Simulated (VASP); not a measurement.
Write the native input for VASP 6.6.1 that does the following.

```
Task                   : relaxation of cell and atoms
Functional             : PBE
Potentials or basis    : VASP PAW PBE potentials, release 64 (Sm_3, H), 4f in core
Cutoff                 : 500 eV
k mesh                 : 14 × 14 × 14
Occupations            : gaussian, width 0.1 eV
Spin                   : no spin polarisation
Dipole correction      : no
Further INCAR settings : ALGO = Normal; EDIFF = 1e-07; IBRION = 2; EDIFFG = -0.01; NSW = 100; ISIF = 3
```

The structure of SmH3 lies in POSCAR:

```
SmH3
1.0
    3.4024630837      0.0000000000      0.0000000000
    0.0000000000      3.4024630837      0.0000000000
    0.0000000000      0.0000000000      3.4024630837
Sm H
1 3
Direct
    0.0000000000      0.0000000000      0.0000000000
    0.5000000000      0.5000000000      0.0000000000
    0.5000000000      0.0000000000      0.5000000000
    0.0000000000      0.5000000000      0.5000000000
```

The cell was generated, and may not be a known phase.

One way to write it, as run:

INCAR

```
SYSTEM = SmH3
PREC = Accurate
ENCUT = 500
EDIFF = 1E-7
ISMEAR = 0
SIGMA = 0.1
LREAL = .FALSE.
LASPH = .TRUE.
NELM = 200
ALGO = Normal
ISIF = 3
LWAVE = .FALSE.
LCHARG = .FALSE.
GGA = PE
IBRION = 2
NSW = 100
EDIFFG = -0.01
GGA_COMPAT = .FALSE.
NELMIN = 4
LMAXMIX = 6
```

KPOINTS

```
regular mesh
0
G
  14 14 14
  0 0 0
```

Potentials or basis: VASP PAW PBE potentials, release 64 (Sm_3, H), 4f in core.

Launch:

```bash
$ cat potpaw_PBE.64/Sm_3/POTCAR potpaw_PBE.64/H/POTCAR > POTCAR
$ mpirun -np 1 vasp_std > vasp.out
```

It gave:

```
Pressure after relaxing : 0.1 GPa
Band gap on the k mesh  : zero (bands 7 and 8 overlap by 0.08 eV)
```

Caveat: the relaxation stopped at its first step, so nothing moved; spin-orbit coupling is left out, which moves the levels of the heavy elements; the 4f electrons are frozen in the core, so they carry no moment and show no levels.

It took 25 s on 1 thread of AMD EPYC 9R45 96-Core Processor (Zen 5), with other jobs on the host, peak memory 0.17 GiB.
